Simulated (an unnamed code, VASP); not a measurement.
One calculation of FeO, two programs

```
Fe O
1.0
     1.49195    0.86138    2.47314
    -1.49195    0.86138    2.47314
     0.00000   -1.72276    2.47314
Fe O
1 1
Cartesian
  0.0000 0.0000 0.0000
  0.0000 0.0000 3.7097
```

Change from the starting cell: volume scaled by 0.95, PAW files.

Alike in both runs: task electric field gradients; functional PBE; k mesh 16 × 16 × 16; occupations fermi-dirac, width 0.03 eV; collinear spin.

|  | VASP | unnamed code |
| --- | --- | --- |
| version | VASP 6.6.1 | unnamed code |
| potentials or method | VASP PAW PBE potentials, release 64 (Fe, O) | PAW with the unnamed code's default frozen-core files, scalar-relativistic |
| plane-wave cutoff (eV) | 520 | 420 |
| valence electrons in the cell | 14 | 22 |

|  | VASP | unnamed code | unnamed code less VASP |
| --- | --- | --- | --- |
| pressure (GPa) | 10.0 | 9.8 | -0.27 |
| traceless stress, the component that is largest in VASP (GPa) | -0.59 | -0.56 | +0.026 |
| net moment per atom (μB) | 2.00 | 2.00 | 0.000 |
| size of the moment on the site where the two differ most (μB) | 3.61 | 3.43 | -0.184 |
| size of Vzz on the site where it differs most (V/Å²) | 1.4 | 0.8 | -0.53 |

Site moments also hang on the region over which each program counts them. VASP's potentials hold 14 valence electrons a cell and the unnamed code's 22, so a difference there can come from the potentials and not from the codes.
